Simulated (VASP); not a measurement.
# Sb: single point with PBE

Sb, a slab with vacuum:

```xyz
6
Lattice="3.3881 0.0000 0.0000 0.0000 3.3881 0.0000 0.0000 0.0000 27.9786" Properties=species:S:1:pos:R:3 pbc="T T T"
Sb    0.8470    0.8470    8.1115
Sb    2.5410    2.5410   10.2461
Sb    0.8470    0.8470   12.7300
Sb    2.5410    2.5410   15.2486
Sb    0.8470    0.8470   17.7325
Sb    2.5410    2.5410   19.8671
```

```
Program                : VASP 6.6.1
Task                   : single point
Functional             : PBE
Potentials or basis    : VASP PAW PBE potentials, release 64 (Sb)
Cutoff                 : 520 eV
k mesh                 : 10 × 10 × 1
Occupations            : fermi-dirac, width 0.05 eV
Spin                   : no spin polarisation
Dipole correction      : no
Further INCAR settings : ALGO = Normal; EDIFF = 1e-06; NBANDS = 24
```

```yaml
Largest_force: 0.009 eV/Å
Band_gap_on_the_k_mesh: zero (bands 15 and 16 overlap by 3.11 eV)
```

Forces in eV/Å, atoms in the order of the input:
```
Sb   0.000  0.000  0.009
Sb   0.000  0.000  0.003
Sb   0.000  0.000 -0.005
Sb   0.000  0.000  0.005
Sb   0.000  0.000 -0.003
Sb   0.000  0.000 -0.009
```

Levels at points of the mesh, in eV from the Fermi level:
```
           k point  band 12  band 13  band 14  band 15  band 16  band 17
(0.00, 0.00, 0.00)     0.67     0.67     1.04     1.65     1.65     2.68
(0.50, 0.00, 0.00)    -3.04    -0.61    -0.61     1.21     1.21     2.63
(0.50, 0.50, 0.00)    -3.50    -2.22    -2.22    -1.12    -1.12    -0.78
```

Run time: 120 s on 1 thread of Intel(R) Xeon(R) 6975P-C (Granite Rapids) (shared host), peak memory 0.48 GiB.

Caveat: there is no dipole correction, which matters where the two faces differ; spin-orbit coupling is left out, which moves the levels of the heavy elements.
